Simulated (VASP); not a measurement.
# AgCl in VASP: single point with PBEsol

Aim: the single point of AgCl with PBEsol.

Program: VASP 6.6.1. These are calculated values, not measurements. Logs are shortened: lines on timing, memory, paths and dates and some standing lists are left out, and cuts for length are marked.

### Step 1. The cell of the first run

The cell holds a slab with vacuum, 16 atoms: a = 3.852 Å, b = 5.448 Å, c = 26.482 Å, α = 90.00°, β = 90.00°, γ = 90.00°.

### Step 2. Single point, PBEsol

INCAR

```
PREC = Accurate
ENCUT = 520
EDIFF = 1E-6
ISMEAR = -1
SIGMA = 0.05
LREAL = Auto
LASPH = T
NELM = 60
ALGO = Normal
ISIF = 2
LWAVE = F
LCHARG = F
GGA = PS
NBANDS = 86
```

KPOINTS

```
Automatic mesh
0
Gamma
  6 4 1
```

POSCAR

```
AgCl
1.0
    2.7238740000     -2.7238740000      0.0000000000
    0.0000000000      0.0000000000      5.4477490000
  -18.7259490000    -18.7259490000      0.0000000000
Cl Ag
8 8
Direct
    0.4984460000      0.9994980000      0.7565260000
    0.4992080000      0.0018640000      0.4660940000
    0.5012310000      0.0014680000      0.6116980000
    0.5001730000      0.0011400000      0.3212740000
    0.9991920000      0.5020590000      0.5337660000
    0.9996860000      0.4969290000      0.2433300000
    0.9999660000      0.5010610000      0.6786270000
    0.0008910000      0.5012380000      0.3881630000
    0.0004740000      0.0019720000      0.5399970000
    0.0001910000      0.9932830000      0.2549620000
    0.9992120000      0.0008570000      0.6880870000
    0.9992520000      0.0011890000      0.3952210000
    0.4998060000      0.4980450000      0.7449290000
    0.4999690000      0.5018490000      0.4598400000
    0.4987030000      0.5013660000      0.6046440000
    0.5004710000      0.5008700000      0.3117540000
```

Potentials or basis: VASP PAW PBE potentials, release 64 (Cl, Ag).

The run is started by

```console
> cat potpaw_PBE.64/Cl/POTCAR potpaw_PBE.64/Ag/POTCAR > POTCAR
> mpirun -np 1 vasp_std > vasp.out
```

OUTCAR:

```text
PREC = Accurate
   ENCUT = 520
   EDIFF = 1E-6
   ISMEAR = -1
   LREAL = Auto
   LASPH = T
   NELM = 60
   ISIF = 2
   GGA = PS

 ion  position               nearest neighbor table
   1  0.498  0.999  0.757-  11 2.64  11 2.65  13 2.73  13 2.75
   2  0.499  0.002  0.466-  12 2.69  12 2.69  14 2.73  14 2.73   9 2.74   9 2.75
   3  0.501  0.001  0.612-   9 2.70   9 2.71  15 2.73  15 2.73  11 2.79  11 2.80
   4  0.500  0.001  0.321-  10 2.61  10 2.61  16 2.73  16 2.74  12 2.74  12 2.75
   5  0.999  0.502  0.534-  15 2.69  15 2.69   9 2.73   9 2.73  14 2.74  14 2.75
   6  1.000  0.497  0.243-  16 2.64  16 2.65  10 2.72  10 2.76
   7  1.000  0.501  0.679-  13 2.61  13 2.61  11 2.73  11 2.74  15 2.74  15 2.75
   8  0.001  0.501  0.388-  14 2.70  14 2.71  12 2.73  12 2.73  16 2.79  16 2.79
   9  0.000  0.002  0.540-   3 2.70   3 2.71   5 2.73   5 2.73   2 2.74   2 2.75
  10  0.000  0.993  0.255-   4 2.61   4 2.61   6 2.72   6 2.76
  11  0.999  0.001  0.688-   1 2.64   1 2.65   7 2.73   7 2.74   3 2.79   3 2.80
  12  0.999  0.001  0.395-   2 2.69   2 2.69   8 2.73   8 2.73   4 2.74   4 2.75
  13  0.500  0.498  0.745-   7 2.61   7 2.61   1 2.73   1 2.75
  14  0.500  0.502  0.460-   8 2.70   8 2.71   2 2.73   2 2.73   5 2.74   5 2.75
  15  0.499  0.501  0.605-   5 2.69   5 2.69   3 2.73   3 2.73   7 2.74   7 2.75
  16  0.500  0.501  0.312-   6 2.64   6 2.65   4 2.73   4 2.74   8 2.79   8 2.79

  LATTYP: Found a simple orthorhombic cell.
 ALAT       =     3.8521395530
 B/A-ratio  =     1.4142138220
 C/A-ratio  =     6.8747486117

  Lattice vectors:

 A1 = (   2.7238740000,  -2.7238740000,   0.0000000000)
 A2 = (   0.0000000000,   0.0000000000,   5.4477490000)
 A3 = ( -18.7259490000, -18.7259490000,   0.0000000000)

Analysis of symmetry for initial positions (statically):
=====================================================================
 Subroutine PRICEL returns:
 Original cell was already a primitive cell.

 Routine SETGRP: Setting up the symmetry group for a
 simple orthorhombic supercell.

 Subroutine GETGRP returns: Found  1 space group operations
 (whereof  1 operations were pure point group operations)
 out of a pool of  8 trial point group operations.

The static configuration has the point symmetry C_1 .

Analysis of symmetry for dynamics (positions and initial velocities):
=====================================================================
 Subroutine PRICEL returns:
 Original cell was already a primitive cell.

 Routine SETGRP: Setting up the symmetry group for a
 simple orthorhombic supercell.

 Subroutine GETGRP returns: Found  1 space group operations
 (whereof  1 operations were pure point group operations)
 out of a pool of  8 trial point group operations.

The dynamic configuration has the point symmetry C_1 .

 Subroutine INISYM returns: Found  1 space group operations
 (whereof  1 operations are pure point group operations),
 and found     1 'primitive' translations

----------------------------------------------------------------------------------------

                                     Primitive cell

  volume of cell :     555.7480

  direct lattice vectors                    reciprocal lattice vectors
     2.723874000 -2.723874000  0.000000000     0.183562088 -0.183562088  0.000000000
     0.000000000  0.000000000  5.447749000     0.000000000  0.000000000  0.183562055
   -18.725949000-18.725949000  0.000000000    -0.026700916 -0.026700916  0.000000000

  length of vectors
     3.852139553  5.447749000 26.482491044     0.259595995  0.183562055  0.037760798

  position of ions in fractional coordinates (direct lattice)
     0.498446000  0.999498000  0.756526000
     0.499208000  0.001864000  0.466094000
     0.501231000  0.001468000  0.611698000
     0.500173000  0.001140000  0.321274000
     0.999192000  0.502059000  0.533766000
     0.999686000  0.496929000  0.243330000
[... 8 lines left out ...]
     0.498703000  0.501366000  0.604644000
     0.500471000  0.500870000  0.311754000

  ion indices of the primitive-cell ions
   primitive index   ion index
                 1           1
                 2           2
                 3           3
                 4           4
                 5           5
                 6           6
[... 8 lines left out ...]
                15          15
                16          16

----------------------------------------------------------------------------------------

 KPOINTS: Automatic mesh

Automatic generation of k-mesh.
 Grid dimensions read from file:
 generate k-points for:    6    4    1

 Generating k-lattice:

  Cartesian coordinates                     Fractional coordinates (reciprocal lattice)
     0.030593681 -0.030593681  0.000000000     0.166666667  0.000000000  0.000000000
     0.000000000  0.000000000  0.045890514     0.000000000  0.250000000  0.000000000
    -0.026700916 -0.026700916  0.000000000     0.000000000  0.000000000  1.000000000

  Length of vectors
     0.043265999  0.045890514  0.037760798

  Shift w.r.t. Gamma in fractional coordinates (k-lattice)
     0.000000000  0.000000000  0.000000000

 Subroutine IBZKPT returns following result:
 ===========================================

 Found     14 irreducible k-points:

 Following reciprocal coordinates:
            Coordinates               Weight
  0.000000  0.000000  0.000000      1.000000
  0.166667  0.000000  0.000000      2.000000
  0.333333  0.000000  0.000000      2.000000
  0.500000  0.000000  0.000000      1.000000
  0.000000  0.250000  0.000000      2.000000
  0.166667  0.250000  0.000000      2.000000
  0.166667 -0.250000  0.000000      2.000000
  0.333333  0.250000  0.000000      2.000000
  0.333333 -0.250000  0.000000      2.000000
  0.500000  0.250000  0.000000      2.000000
  0.000000  0.500000  0.000000      1.000000
  0.166667  0.500000  0.000000      2.000000
  0.333333  0.500000  0.000000      2.000000
  0.500000  0.500000  0.000000      1.000000
   k-points           NKPTS =     14   k-points in BZ     NKDIM =     14   number of bands    NBANDS=     86
   number of dos      NEDOS =    301   number of ions     NIONS =     16
   total plane-waves  NPLWV = 252000
   dimension x,y,z NGX =    30 NGY =   42 NGZ =  200
   dimension x,y,z NGXF=    60 NGYF=   84 NGZF=  400
   ions per type =               8   8
   NGX,Y,Z   is equivalent  to a cutoff of  12.95, 12.82, 12.56 a.u.
   NGXF,Y,Z  is equivalent  to a cutoff of  25.89, 25.63, 25.11 a.u.
 SYSTEM =  unknown system
   PREC   = accura    normal or accurate (medium, high low for compatibility)
   ISTART =      0    job   : 0-new  1-cont  2-samecut
   ICHARG =      2    charge: 1-file 2-atom 10-const
   ISPIN  =      1    spin polarized calculation?
   LNONCOLLINEAR =      F non collinear calculations
   LSORBIT =      F    spin-orbit coupling
   LASPH  =      T    aspherical Exc in radial PAW
   ENCUT  =  520.0 eV  38.22 Ry    6.18 a.u.   7.16 10.13 49.24*2*pi/ulx,y,z
   NELM   =     60;   NELMIN=  2; NELMDL= -5     # of ELM steps
   EDIFF  = 0.1E-05   stopping-criterion for ELM
   LREAL  =      T    real-space projection
   EDIFFG = 0.1E-04   stopping-criterion for IOM
   NSW    =      0    number of steps for IOM
   IBRION =     -1    ionic relax: 0-MD 1-quasi-New 2-CG
   NFREE  =      0    steps in history (QN), initial steepest desc. (CG)
   ISIF   =      2    stress and relaxation
   ISYM   =      2    0-nonsym 1-usesym 2-fastsym
   POTIM  = 0.5000    time-step for ionic-motion
   TEBEG  =    0.0;   TEEND  =   0.0 temperature during run
   PSTRESS=    0.0 pullay stress
   NELECT =     144.0000    total number of electrons
   NUPDOWN=      -1.0000    fix difference up-down
   EMIN   =  10.00;   EMAX   =-10.00  energy-range for DOS
   EFERMI =   0.00;   METHOD = LEGACY
   ISMEAR =    -1;   SIGMA  =   0.05  broadening in eV -4-tet -1-fermi 0-gaus
   EFERMI_NEDOS =   21; number of points for ismear=-14 and -15
   IALGO  =     38    algorithm
   IMIX   =      4    mixing-type and parameters
     AMIX     =   0.40;   BMIX     =  1.00
     AMIX_MAG =   1.60;   BMIX_MAG =  1.00
  volume/ion in A,a.u.               =      34.73       234.40
  Fermi-wavevector in a.u.,A,eV,Ry     =   1.043686  1.972280 14.820549  1.089280
  Thomas-Fermi vector in A             =   2.178406
   LORBIT       =      0    0 simple, 1 ext, 2 COOP (PROOUT), +10 PAW based schemes
   GGA     = PS    functional components
   LHFCALC =     F    Hartree Fock is set to
   AEXX    =    0.0000 exact exchange contribution
   IVDW    =     0    specifies the selected vdW correction
   LEPSILON=     F    determine dielectric tensor
   LRPA    =     F    only Hartree local field effects (RPA)
 non-spin polarized calculation
  energy-cutoff  :      520.00
  volume of cell :      555.75
 maximum number of plane-waves:     15034
 NGX is ok and might be reduce to    30

 number of electron     144.0000027 magnetization

 Free energy of the ion-electron system (eV)
  ---------------------------------------------------
  ext. energy  EPLUGINS =         0.00000000
  ---------------------------------------------------
  free energy    TOTEN  =       -47.51082241 eV

  energy without entropy =      -47.51075697  energy(sigma->0) =      -47.51078969

 E-fermi :   0.6865     XC(G=0):  -6.5641

 val. band max:        0.2153419374   @ k =   0.0000   0.2500   0.0000
 cond. band min:       1.0426273641   @ k =   0.0000   0.0000   0.0000
 fundamental gap:      0.8272854267
 Fermi energy:         0.6864542098

 k-point     1 :       0.0000    0.0000    0.0000
  band No.  band energies     occupation
      1     -15.2230      2.00000
      2     -15.1673      2.00000
      3     -15.0002      2.00000
      4     -14.7231      2.00000
      5     -14.6343      2.00000
      6     -14.6092      2.00000
[... 76 lines left out ...]
     83       6.1767      0.00000
     84       6.2347      0.00000

 k-point     2 :       0.1667    0.0000    0.0000
  band No.  band energies     occupation
      1     -15.1531      2.00000
      2     -15.1132      2.00000
      3     -14.9592      2.00000
      4     -14.7089      2.00000
      5     -14.6159      2.00000
      6     -14.5965      2.00000
[... 1037 lines left out ...]
  band No.  band energies     occupation
      1     -14.8974      2.00000
      2     -14.8954      2.00000
      3     -14.6798      2.00000
      4     -14.6788      2.00000
      5     -14.5447      2.00000
      6     -14.5434      2.00000
[... 76 lines left out ...]
     83       5.9703      0.00000
     84       5.9705      0.00000
 [bands above 84 left out]

------------------------ aborting loop because EDIFF is reached ----------------------------------------

  FORCE on cell =-STRESS in cart. coord.  units (eV):
  Direction    XX          YY          ZZ          XY          YZ          ZX
  --------------------------------------------------------------------------------------
  -------------------------------------------------------------------------------------
  Total        0.3161767      0.3300685     -4.9257076     -0.4919378     -0.0070593     -0.0063000
  in kB        0.9115122      0.9515612    -14.2004228     -1.4182176     -0.0203514     -0.0181623
  external PRESSURE =      -4.1124498 kB  Pullay stress =       0.0000000 kB

 VOLUME and BASIS-vectors are now :
 -----------------------------------------------------------------------------
  energy-cutoff  :      520.00
  volume of cell :      555.75
      direct lattice vectors                 reciprocal lattice vectors
     2.723874000 -2.723874000  0.000000000     0.183562088 -0.183562088  0.000000000
     0.000000000  0.000000000  5.447749000     0.000000000  0.000000000  0.183562055
   -18.725949000-18.725949000  0.000000000    -0.026700916 -0.026700916  0.000000000

 POSITION                                       TOTAL-FORCE (eV/Angst)
 -----------------------------------------------------------------------------------
    -12.80896    -15.52437      5.44501        -0.004262     -0.006929      0.000442
     -7.36827    -10.08783      0.01015         0.001498      0.001074     -0.000355
    -10.08934    -12.81992      0.00800         0.012325      0.013101     -0.000145
     -4.65375     -7.37857      0.00621        -0.005449     -0.003769      0.004131
     -7.27360    -12.71695      2.73509        -0.002590      0.000059     -0.002643
     -1.83357     -7.27960      2.70714         0.008688      0.004427      0.001240
[... 8 lines left out ...]
     -9.96413    -12.68094      2.73132         0.005021     -0.000699      0.000822
     -4.47467     -7.20111      2.72861        -0.003508      0.002663     -0.001832
 -----------------------------------------------------------------------------------
    total drift:                                0.001722     -0.000874     -0.003267

  FREE ENERGIE OF THE ION-ELECTRON SYSTEM (eV)
  ---------------------------------------------------
  free  energy   TOTEN  =       -47.5108224086 eV

  energy  without entropy=      -47.5107569715  energy(sigma->0) =      -47.51078969
```

Wall time 26 min (1 thread of AMD EPYC (Zen 3), shared host); peak memory 0.75 GiB.

What came out:

* Free energy: -47.5108 eV
* Largest force: 0.018 eV/Å
* Band gap on the k mesh: 0.83 eV (least direct gap 0.84 eV)

Forces on the atoms (eV/Å):
```
Cl  -0.004 -0.007  0.000
Cl   0.001  0.001  0.000
Cl   0.012  0.013  0.000
Cl  -0.005 -0.004  0.004
Cl  -0.003  0.000 -0.003
Cl   0.009  0.004  0.001
Cl   0.004  0.008  0.002
Cl  -0.012 -0.011  0.003
Ag  -0.006 -0.007  0.001
Ag   0.001  0.001 -0.005
Ag  -0.003 -0.002 -0.001
Ag  -0.002 -0.004  0.000
Ag  -0.002 -0.001 -0.003
Ag   0.007  0.006  0.001
Ag   0.005 -0.001  0.001
Ag  -0.004  0.003 -0.002
```

Levels at points of the mesh, in eV from the valence-band top:
```tsv
k point	band 68	band 69	band 70	band 71	band 72	band 73	band 74	band 75	band 76	band 77
(0.00, 0.00, 0.00)	-1.07	-0.71	-0.40	-0.17	-0.02	0.83	1.15	2.01	2.61	3.18
(0.50, 0.00, 0.00)	-1.42	-0.78	-0.78	-0.16	-0.15	2.29	2.29	2.91	2.91	3.84
(0.00, 0.50, 0.00)	-0.31	-0.04	-0.04	-0.01	-0.01	3.24	3.24	3.74	3.75	4.05
(0.50, 0.50, 0.00)	-0.35	-0.11	-0.11	-0.04	-0.04	4.07	4.07	4.28	4.28	4.65
```

Caveat: there is no dipole correction, which matters where the two faces differ; the PAW data sets were made with another functional, which shifts forces and pressure a little.
